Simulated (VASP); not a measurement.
# InP (gw) (Imm2) in VASP: further runs

Runs on InP (gw). Level: PBEsol. Tasks: single point.

Everything below comes from runs of VASP 6.6.1. Logs are shortened: lines on timing, memory, paths and dates and some standing lists are left out, and cuts for length are marked.

### 1 The cell of the first run

It takes space group Imm2 (No. 44, orthorhombic). The conventional cell has a = 4.128 Å, b = 4.198 Å, c = 5.937 Å, α = 90.00°, β = 90.00°, γ = 90.00°. In (site symmetry mm2) has 4 P at 2.55 to 2.56 Å within 3.4 Å. Within 3.4 Å of P (site symmetry mm2) lie 4 In at 2.55 to 2.56 Å.

### 2 Single point, PBEsol

Contents of INCAR:

```
SYSTEM = InP
  PREC = Accurate
  ENCUT = 500
  EDIFF = 1E-6
  ISMEAR = 0
  SIGMA = 0.01
  LREAL = .False.
  LASPH = .True.
  NELM = 120
  ALGO = Normal
  ISIF = 2
  LWAVE = .False.
  LCHARG = .False.
  GGA = PS
  NBANDS = 16
  GGA_COMPAT = .False.
```

Contents of KPOINTS:

```
Automatic mesh
0
Gamma
  4 4 4
  0 0 0
```

Contents of POSCAR:

```
InP
1.0
   -0.0247820923      2.9437979094      2.9685800016
    2.9437979094     -0.0247820923      2.9685800016
    2.9190158171      2.9190158171      0.0000000000
In P
1 1
Direct
   -0.0013599379     -0.0013599379      0.0013599379
    0.2513599379      0.2513599379      0.2486400621
```

Potentials or basis: VASP PAW PBE potentials, release 64 (In_d, P).

Started as:

```
$ cat potpaw_PBE.64/In_d/POTCAR potpaw_PBE.64/P/POTCAR > POTCAR
$ mpirun -np 1 vasp_std > vasp.out
```

OUTCAR:

```text
SYSTEM = InP
   PREC = Accurate
   ENCUT = 500
   EDIFF = 1E-6
   ISMEAR = 0
   LREAL = .False.
   LASPH = .True.
   NELM = 120
   ISIF = 2
   GGA = PS

 ion  position               nearest neighbor table
   1  0.999  0.999  0.001-   2 2.55   2 2.55   2 2.56   2 2.56
   2  0.251  0.251  0.249-   1 2.55   1 2.55   1 2.56   1 2.56

  LATTYP: Found a body centered orthorhombic cell.
 ALAT       =     4.1281117573
 B/A-ratio  =     1.0169797588
 C/A-ratio  =     1.4382265676

  Lattice vectors:

 A1 = (   0.0247820923,  -2.9437979094,  -2.9685800016)
 A2 = (  -0.0247820923,   2.9437979094,  -2.9685800016)
 A3 = (   2.9437979094,  -0.0247820923,   2.9685800016)

Analysis of symmetry for initial positions (statically):
=====================================================================
 Subroutine PRICEL returns:
 Original cell was already a primitive cell.

 Routine SETGRP: Setting up the symmetry group for a
 body centered orthorhombic supercell.

 Subroutine GETGRP returns: Found  4 space group operations
 (whereof  4 operations were pure point group operations)
 out of a pool of  8 trial point group operations.

The static configuration has the point symmetry C_2v.

Analysis of symmetry for dynamics (positions and initial velocities):
=====================================================================
 Subroutine PRICEL returns:
 Original cell was already a primitive cell.

 Routine SETGRP: Setting up the symmetry group for a
 body centered orthorhombic supercell.

 Subroutine GETGRP returns: Found  4 space group operations
 (whereof  4 operations were pure point group operations)
 out of a pool of  8 trial point group operations.

The dynamic configuration has the point symmetry C_2v.

 Subroutine INISYM returns: Found  4 space group operations
 (whereof  4 operations are pure point group operations),
 and found     1 'primitive' translations

----------------------------------------------------------------------------------------

                                     Primitive cell

  volume of cell :      51.4475

  direct lattice vectors                    reciprocal lattice vectors
    -0.024782092  2.943797909  2.968580002    -0.168430697  0.168430697  0.168430697
     2.943797909 -0.024782092  2.968580002     0.168430697 -0.168430697  0.168430697
     2.919015817  2.919015817  0.000000000     0.171290610  0.171290610 -0.168430697

  length of vectors
     4.180792689  4.180792689  4.128111757     0.291730525  0.291730525  0.295042109

  position of ions in fractional coordinates (direct lattice)
     0.998640062  0.998640062  0.001359938
     0.251359938  0.251359938  0.248640062

  ion indices of the primitive-cell ions
   primitive index   ion index
                 1           1
                 2           2

----------------------------------------------------------------------------------------

 KPOINTS: Automatic mesh

Automatic generation of k-mesh.
 Grid dimensions read from file:
 generate k-points for:    4    4    4

 Generating k-lattice:

  Cartesian coordinates                     Fractional coordinates (reciprocal lattice)
    -0.042107674  0.042107674  0.042107674     0.250000000  0.000000000  0.000000000
     0.042107674 -0.042107674  0.042107674     0.000000000  0.250000000  0.000000000
     0.042822653  0.042822653 -0.042107674    -0.000000000 -0.000000000  0.250000000

  Length of vectors
     0.072932631  0.072932631  0.073760527

  Shift w.r.t. Gamma in fractional coordinates (k-lattice)
     0.000000000  0.000000000  0.000000000

 Subroutine IBZKPT returns following result:
 ===========================================

 Found     18 irreducible k-points:

 Following reciprocal coordinates:
            Coordinates               Weight
  0.000000  0.000000  0.000000      1.000000
  0.250000  0.000000  0.000000      4.000000
  0.500000  0.000000  0.000000      2.000000
  0.250000  0.250000  0.000000      2.000000
  0.500000  0.250000  0.000000      4.000000
 -0.250000  0.250000  0.000000      2.000000
[... 10 lines left out ...]
  0.250000  0.250000  0.500000      2.000000
 -0.250000  0.250000  0.500000      2.000000
   k-points           NKPTS =     18   k-points in BZ     NKDIM =     18   number of bands    NBANDS=     16
   number of dos      NEDOS =    301   number of ions     NIONS =      2
   total plane-waves  NPLWV =  27000
   dimension x,y,z NGX =    30 NGY =   30 NGZ =   30
   dimension x,y,z NGXF=    60 NGYF=   60 NGZF=   60
   ions per type =               1   1
   NGX,Y,Z   is equivalent  to a cutoff of  11.93, 11.93, 12.08 a.u.
   NGXF,Y,Z  is equivalent  to a cutoff of  23.86, 23.86, 24.16 a.u.
 SYSTEM =  InP
   PREC   = accura    normal or accurate (medium, high low for compatibility)
   ISTART =      0    job   : 0-new  1-cont  2-samecut
   ICHARG =      2    charge: 1-file 2-atom 10-const
   ISPIN  =      1    spin polarized calculation?
   LNONCOLLINEAR =      F non collinear calculations
   LSORBIT =      F    spin-orbit coupling
   LASPH  =      T    aspherical Exc in radial PAW
   ENCUT  =  500.0 eV  36.75 Ry    6.06 a.u.   7.62  7.62  7.53*2*pi/ulx,y,z
   NELM   =    120;   NELMIN=  2; NELMDL= -5     # of ELM steps
   EDIFF  = 0.1E-05   stopping-criterion for ELM
   LREAL  =      F    real-space projection
   EDIFFG = 0.1E-04   stopping-criterion for IOM
   NSW    =      0    number of steps for IOM
   IBRION =     -1    ionic relax: 0-MD 1-quasi-New 2-CG
   NFREE  =      0    steps in history (QN), initial steepest desc. (CG)
   ISIF   =      2    stress and relaxation
   ISYM   =      2    0-nonsym 1-usesym 2-fastsym
   POTIM  = 0.5000    time-step for ionic-motion
   TEBEG  =    0.0;   TEEND  =   0.0 temperature during run
   PSTRESS=    0.0 pullay stress
   NELECT =      18.0000    total number of electrons
   NUPDOWN=      -1.0000    fix difference up-down
   EMIN   =  10.00;   EMAX   =-10.00  energy-range for DOS
   EFERMI =   0.00;   METHOD = LEGACY
   ISMEAR =     0;   SIGMA  =   0.01  broadening in eV -4-tet -1-fermi 0-gaus
   EFERMI_NEDOS =   21; number of points for ismear=-14 and -15
   IALGO  =     38    algorithm
   IMIX   =      4    mixing-type and parameters
     AMIX     =   0.40;   BMIX     =  1.00
     AMIX_MAG =   1.60;   BMIX_MAG =  1.00
  volume/ion in A,a.u.               =      25.72       173.59
  Fermi-wavevector in a.u.,A,eV,Ry     =   1.153571  2.179933 18.105629  1.330726
  Thomas-Fermi vector in A             =   2.290214
   LORBIT       =      0    0 simple, 1 ext, 2 COOP (PROOUT), +10 PAW based schemes
   GGA     = PS    functional components
   LHFCALC =     F    Hartree Fock is set to
   AEXX    =    0.0000 exact exchange contribution
   IVDW    =     0    specifies the selected vdW correction
   LEPSILON=     F    determine dielectric tensor
   LRPA    =     F    only Hartree local field effects (RPA)
 non-spin polarized calculation
 Gauss-broadening in eV      SIGMA  =   0.01
  energy-cutoff  :      500.00
  volume of cell :       51.45
 maximum number of plane-waves:      1317
   NGX = 15   NGY = 15   NGZ = 15

 number of electron      17.9999999 magnetization

 Free energy of the ion-electron system (eV)
  ---------------------------------------------------
  ext. energy  EPLUGINS =         0.00000000
  ---------------------------------------------------
  free energy    TOTEN  =        -9.03588596 eV

  energy without entropy =       -9.03588596  energy(sigma->0) =       -9.03588596

 E-fermi :   5.0565     XC(G=0):  -9.3652

 val. band max:        4.9710218852   @ k =   0.0000   0.0000   0.0000
 cond. band min:       5.3777567215   @ k =   0.0000   0.0000   0.0000
 fundamental gap:      0.4067348364
 Fermi energy:         5.0565137973

 k-point     1 :       0.0000    0.0000    0.0000
  band No.  band energies     occupation
      1      -9.2579      2.00000
      2      -9.2545      2.00000
      3      -9.2536      2.00000
      4      -9.1143      2.00000
      5      -9.1135      2.00000
      6      -6.5026      2.00000
[... 8 lines left out ...]
     15      14.2030      0.00000
     16      14.3382      0.00000

 k-point     2 :       0.2500    0.0000    0.0000
  band No.  band energies     occupation
      1      -9.3096      2.00000
      2      -9.2352      2.00000
      3      -9.2333      2.00000
      4      -9.1118      2.00000
      5      -9.1110      2.00000
      6      -5.8522      2.00000
[... 8 lines left out ...]
     15      13.4775      0.00000
     16      13.8045      0.00000

 k-point     3 :       0.5000    0.0000    0.0000
  band No.  band energies     occupation
      1      -9.3599      2.00000
      2      -9.2210      2.00000
      3      -9.2190      2.00000
      4      -9.1020      2.00000
      5      -9.1013      2.00000
      6      -4.8484      2.00000
[... 8 lines left out ...]
     15      15.3364      0.00000
     16      15.4968      0.00000

 k-point     4 :       0.2500    0.2500    0.0000
  band No.  band energies     occupation
      1      -9.3505      2.00000
      2      -9.2082      2.00000
      3      -9.2049      2.00000
      4      -9.1345      2.00000
      5      -9.0984      2.00000
      6      -5.6325      2.00000
[... 8 lines left out ...]
     15      14.8728      0.00000
     16      16.6392      0.00000

 k-point     5 :       0.5000    0.2500    0.0000
  band No.  band energies     occupation
      1      -9.3852      2.00000
      2      -9.1958      2.00000
      3      -9.1870      2.00000
      4      -9.1316      2.00000
      5      -9.0950      2.00000
      6      -4.5882      2.00000
[... 8 lines left out ...]
     15      15.6222      0.00000
     16      16.7090      0.00000

 k-point     6 :      -0.2500    0.2500    0.0000
  band No.  band energies     occupation
      1      -9.3555      2.00000
      2      -9.2137      2.00000
      3      -9.2061      2.00000
      4      -9.1150      2.00000
      5      -9.1095      2.00000
      6      -4.9706      2.00000
[... 8 lines left out ...]
     15      14.9311      0.00000
     16      16.4732      0.00000

 k-point     7 :       0.5000    0.5000    0.0000
  band No.  band energies     occupation
      1      -9.4268      2.00000
      2      -9.1600      2.00000
      3      -9.1598      2.00000
      4      -9.1541      2.00000
      5      -9.0824      2.00000
      6      -4.1944      2.00000
[... 8 lines left out ...]
     15      15.6627      0.00000
     16      16.5661      0.00000

 k-point     8 :       0.0000    0.0000    0.2500
  band No.  band energies     occupation
      1      -9.3142      2.00000
      2      -9.2340      2.00000
      3      -9.2312      2.00000
      4      -9.1130      2.00000
      5      -9.1098      2.00000
      6      -5.8323      2.00000
[... 8 lines left out ...]
     15      13.3850      0.00000
     16      13.7470      0.00000

 k-point     9 :       0.2500    0.0000    0.2500
  band No.  band energies     occupation
      1      -9.3488      2.00000
      2      -9.2087      2.00000
      3      -9.2069      2.00000
      4      -9.1364      2.00000
      5      -9.0969      2.00000
      6      -5.6199      2.00000
[... 8 lines left out ...]
     15      14.7893      0.00000
     16      16.6681      0.00000
[... 58 lines left out ...]
 k-point    13 :      -0.2500    0.5000    0.2500
  band No.  band energies     occupation
      1      -9.3945      2.00000
      2      -9.1996      2.00000
      3      -9.1652      2.00000
      4      -9.1323      2.00000
      5      -9.1004      2.00000
      6      -4.1035      2.00000
[... 8 lines left out ...]
     15      16.0457      0.00000
     16      16.6744      0.00000

 k-point    14 :       0.0000    0.0000    0.5000
  band No.  band energies     occupation
      1      -9.3682      2.00000
      2      -9.2193      2.00000
      3      -9.2167      2.00000
      4      -9.1034      2.00000
      5      -9.0975      2.00000
      6      -4.7902      2.00000
[... 8 lines left out ...]
     15      15.3227      0.00000
     16      15.5560      0.00000

 k-point    15 :       0.2500    0.0000    0.5000
  band No.  band energies     occupation
      1      -9.3880      2.00000
      2      -9.1970      2.00000
      3      -9.1857      2.00000
      4      -9.1336      2.00000
      5      -9.0920      2.00000
      6      -4.5416      2.00000
[... 8 lines left out ...]
     15      15.6250      0.00000
     16      16.7993      0.00000

 k-point    16 :       0.5000    0.0000    0.5000
  band No.  band energies     occupation
      1      -9.4269      2.00000
      2      -9.1631      2.00000
      3      -9.1580      2.00000
      4      -9.1567      2.00000
      5      -9.0800      2.00000
      6      -4.1650      2.00000
[... 8 lines left out ...]
     15      15.6201      0.00000
     16      16.5626      0.00000

 k-point    17 :       0.2500    0.2500    0.5000
  band No.  band energies     occupation
      1      -9.3624      2.00000
      2      -9.2135      2.00000
      3      -9.2024      2.00000
      4      -9.1179      2.00000
      5      -9.1056      2.00000
      6      -4.9125      2.00000
[... 8 lines left out ...]
     15      15.2972      0.00000
     16      16.6779      0.00000

 k-point    18 :      -0.2500    0.2500    0.5000
  band No.  band energies     occupation
      1      -9.3948      2.00000
      2      -9.1998      2.00000
      3      -9.1653      2.00000
      4      -9.1347      2.00000
      5      -9.0979      2.00000
      6      -4.0920      2.00000
[... 8 lines left out ...]
     15      16.1049      0.00000
     16      16.7518      0.00000

------------------------ aborting loop because EDIFF is reached ----------------------------------------

  FORCE on cell =-STRESS in cart. coord.  units (eV):
  Direction    XX          YY          ZZ          XY          YZ          ZX
  --------------------------------------------------------------------------------------
  -------------------------------------------------------------------------------------
  Total       -0.1812911     -0.1812911     -0.3028552      0.2296919      0.0000000      0.0000000
  in kB       -5.6457701     -5.6457701     -9.4315195      7.1530659      0.0000000      0.0000000
  external PRESSURE =      -6.9076866 kB  Pullay stress =       0.0000000 kB

 VOLUME and BASIS-vectors are now :
 -----------------------------------------------------------------------------
  energy-cutoff  :      500.00
  volume of cell :       51.45
      direct lattice vectors                 reciprocal lattice vectors
    -0.024782092  2.943797909  2.968580002    -0.168430697  0.168430697  0.168430697
     2.943797909 -0.024782092  2.968580002     0.168430697 -0.168430697  0.168430697
     2.919015817  2.919015817  0.000000000     0.171290610  0.171290610 -0.168430697

 POSITION                                       TOTAL-FORCE (eV/Angst)
 -----------------------------------------------------------------------------------
      2.91902      2.91902      5.92909         0.000000      0.000000      0.003820
      1.45951      1.45951      1.49236        -0.000000     -0.000000     -0.003820
 -----------------------------------------------------------------------------------
    total drift:                                0.000000      0.000000     -0.000279

  FREE ENERGIE OF THE ION-ELECTRON SYSTEM (eV)
  ---------------------------------------------------
  free  energy   TOTEN  =        -9.0358859562 eV

  energy  without entropy=       -9.0358859562  energy(sigma->0) =       -9.03588596
```

Run time: 12 s. Hardware: 1 thread of AMD EPYC 7R43 (Zen 3), shared host; peak memory 0.13 GiB.

What came out:

```
Free energy            : -9.0359 eV
Pressure               : -0.7 GPa
Largest force          : 0.004 eV/Å
Band gap on the k mesh : 0.41 eV, direct
```

Forces on the atoms (eV/Å):
```
In   0.000  0.000  0.004
P    0.000  0.000 -0.004
```

Stress tensor (GPa, compression positive):
```
-0.56  0.72  0.00
 0.72 -0.56  0.00
 0.00  0.00 -0.94
```

Levels at points of the mesh, in eV from the valence-band top:
```
           k point  band 7  band 8  band 9  band 10  band 11  band 12
(0.00, 0.00, 0.00)   -0.11   -0.10    0.00     0.41     3.82     3.93
(0.50, 0.00, 0.00)   -5.80   -1.05   -0.94     1.32     4.63     4.72
(0.50, 0.50, 0.00)   -5.85   -2.42   -2.24     1.57     2.16     8.84
(0.00, 0.00, 0.50)   -5.76   -1.06   -1.06     1.19     4.58     4.61
(0.50, 0.00, 0.50)   -5.80   -2.38   -2.37     1.55     2.05     8.87
```

Caveat: the k points lie up to 0.46 Å⁻¹ apart; the PAW data sets were made with another functional, which shifts forces and pressure a little; spin-orbit coupling is left out, which moves the levels of the heavy elements.

(Part 1 of 2 ends here.)
